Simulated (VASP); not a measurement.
CaO: single point with PBE

CaO:

```
CELL_PARAMETERS angstrom
0.00000 2.39000 2.39000
2.39000 0.00000 2.39000
2.39000 2.39000 0.00000
ATOMIC_POSITIONS crystal
Ca 0.00000 0.00000 0.00000
O 0.50000 0.50000 0.50000
```

```yaml
Program: VASP 6.6.1
Task: single point
Functional: PBE
Potentials_or_basis: VASP PAW PBE potentials, release 64 (Ca_sv, O)
Cutoff: 600 eV
k_mesh: 6 × 6 × 6
Occupations: gaussian, width 0.1 eV
Spin: no spin polarisation
Dipole_correction: no
Further_INCAR_settings: ALGO = Normal; EDIFF = 1e-06; NBANDS = 15
```

| Quantity | Value |
| --- | --- |
| Pressure | 4.1 GPa |
| Band gap on the k mesh | 3.63 eV (least direct gap 4.00 eV) |

Levels at points of the mesh, in eV from the valence-band top:
```csv
k point,band 6,band 7,band 8,band 9,band 10,band 11
"(0.00, 0.00, 0.00)",0.00,0.00,0.00,4.85,6.27,6.27
"(0.50, 0.00, 0.00)",-2.68,-1.24,-1.24,7.13,8.45,8.45
"(0.50, 0.50, 0.00)",-1.29,-0.37,-0.37,3.63,8.17,8.99
```

Wall time 9.3 s on 1 thread of Intel Xeon 8481C, on a shared host, peak memory 0.16 GiB.

Caveat: the cell stands under pressure. A k mesh can miss the band edges.
